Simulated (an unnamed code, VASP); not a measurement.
# TlIrF6 in VASP and in the unnamed code

```xyz
8
Lattice="0.0000 4.5812 4.5812 4.5812 0.0000 4.5812 4.5812 4.5812 0.0000" Properties=species:S:1:pos:R:3 pbc="T T T"
Tl    4.5812    4.5812    4.5812
Ir    0.0000    0.0000    0.0000
F     2.0207    4.5812    4.5812
F     4.5812    4.5812    2.0207
F     7.1417    4.5812    4.5812
F     4.5812    2.0207    4.5812
F     4.5812    7.1417    4.5812
F     4.5812    4.5812    7.1417
```

Alike in both runs: task single point; functional LDA; k mesh 6 × 6 × 6; occupations gaussian, width 0.1 eV; collinear spin.

```csv
,VASP,unnamed code
version,VASP 6.6.1,unnamed code
potentials or method,"VASP PAW LDA potentials, release 64 (Tl_d, Ir, F)","scalar-relativistic, plane waves, PAW"
plane-wave cutoff (eV),520,420
valence electrons in the cell,64,72
```

The unnamed code gave:

| Item | Value |
| --- | --- |
| gap on the k mesh at the Fermi level (eV) | none |
| rms of the force components (eV/Å) | 1.313 |
| net moment per atom (μB) | 0.25 |
| size of the moment on the site where the two differ most (μB) | 0.94 |

Q: Estimate VASP's values.

A: gap on the k mesh at the Fermi level (eV): none; rms of the force components (eV/Å): 1.200; net moment per atom (μB): 0.25; size of the moment on the site where the two differ most (μB): 1.25.

LDA's correlation is that of Perdew and Zunger in VASP and of Perdew and Wang (1992) in the unnamed code. Site moments also hang on the region over which each program counts them. Atom by atom the forces differ by 0.113 eV/Å (rms over components). A gap of «none» marks a metal or a gap that the smearing closes. VASP's potentials hold 64 valence electrons a cell and the unnamed code's 72, so a difference there can come from the potentials and not from the codes.

Neither program's run includes spin-orbit coupling.

Time and hardware:

- unnamed code: 73 s of wall time on 2 threads of an Arm Neoverse N1, started by `dft run input.yaml --threads 2 --pin off --max-ram 4096MiB --backend cpu --events-out ev --progress --plain --runs-dir out`.

Each run was timed once on a shared host, so it is rough. A time includes anything else that the run computed. The unnamed code was a development build.
